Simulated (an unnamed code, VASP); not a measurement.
## SiC in VASP and in the unnamed code

```
Si C
1.0
     2.78642    0.00000    0.00000
     0.00000    2.78642    0.00000
     0.00000    0.00000    2.78642
Si C
1 1
Direct
  0.50000 0.50000 0.50000
  0.00000 0.00000 0.00000
```

Alike in both runs: task relaxation of cell and atoms; functional PBE; k mesh 6 × 6 × 6; occupations gaussian, width 0.1 eV; no spin polarisation.

|  | VASP | unnamed code |
| --- | --- | --- |
| version | VASP 6.6.1 | unnamed code |
| potentials or method | VASP PAW PBE potentials, release 64 (Si, C), cutoff 600 eV | scalar-relativistic, plane waves, PAW |
| valence electrons in the cell | 8 | 8 |

The unnamed code gave:

* gap on the k mesh at the Fermi level, each at its own relaxed structure (eV): none
* relaxed volume (Å³/atom): 9.18
* relaxed cell length with the largest relative difference (Å): 2.638

Task: What did VASP give for the same quantities?

Result: gap on the k mesh at the Fermi level, each at its own relaxed structure (eV): none; relaxed volume (Å³/atom): 9.16; relaxed cell length with the largest relative difference (Å): 2.636.

A gap of «none» marks a metal or a gap that the smearing closes.

The k mesh is coarse, so the values compare programs but aren't converged. Noted on VASP's run: the volume moved by over 15 %.

Run times:

- unnamed code: 3.9 s of wall time on 1 thread of an Intel Xeon Platinum 8488C (Sapphire Rapids), started by `dft run input.yaml --threads 1 --pin off --max-ram 2560MiB --backend cpu --events-out ev --progress --plain --runs-dir out`.

Each run was timed once on a shared host, so it is rough. The unnamed code's time covers its whole relaxation, of 5 steps. The unnamed code was a development build.
